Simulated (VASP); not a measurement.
Runs of VASP 6.6.1 on Ir. The structure is that of space group Pm-3m (No. 221), or close to it. The cells are those of the table. This isn't the form of Ir at room conditions, which is fcc.

```tsv
task	potentials or basis	spin	cell	k mesh	cutoff (eV)	smearing	gap on the mesh (eV)	pressure (GPa)	moment (μB)
relaxation of cell and atoms	VASP PAW PBE potentials, release 64 (Ir_sv_GW)	collinear	relaxed from a = 2.482 Å, 1 atom	13 × 13 × 13	620	fermi-dirac 0.05 eV	none	0.1	0.00
single point	VASP PAW PBE potentials, release 64 (Ir)	off	a = 2.483 Å, 1 atom	14 × 14 × 14	550	fermi-dirac 0.1 eV	none	29.0	-
single point	VASP PAW PBE potentials, release 64 (Ir_sv_GW)	collinear	a = 2.586 Å, 1 atom	14 × 14 × 14	620	fermi-dirac 0.05 eV	none	-10.8	0.00
single point	VASP PAW PBE potentials, release 64 (Ir)	off	a = 2.652 Å, 1 atom	14 × 14 × 14	550	fermi-dirac 0.1 eV	none	(a)	-
single point	VASP PAW PBE potentials, release 64 (Ir_sv_GW)	collinear	a = 2.553 Å, 1 atom	14 × 14 × 14	620	fermi-dirac 0.05 eV	none	(b)	0.00
single point	VASP PAW PBE potentials, release 64 (Ir)	off	a = 2.587 Å, 1 atom	14 × 14 × 14	550	fermi-dirac 0.1 eV	none	-8.5	-
```

Alike in all rows: level r2SCAN.

**Question.** Estimate the missing entries.

**Answer.** (a) -22.0; (b) -1.3.

Caveats: the PAW data sets were made with another functional, which shifts forces and pressure a little; spin-orbit coupling is left out, which moves the levels of the heavy elements; the cell stands under tension (at least some runs); the cell stands under pressure (at least some runs).

A k mesh can miss the band edges, and the runs leave out spin-orbit coupling on Ir.

A gap of «none» marks levels without a gap at the run's occupations.

The runs don't all hold the same shells in valence.

Wall-clock times: r2SCAN single point (5 runs), 50 s to 5.7 min each; r2SCAN cell relaxation, 8.9 min. They ran on one MPI rank of various AMD EPYC and Intel Xeon processors. Launch command: `mpirun -np 1 vasp_std > vasp.out`. The times give a sense of scale, and aren't a controlled comparison. The hosts were shared with other jobs.
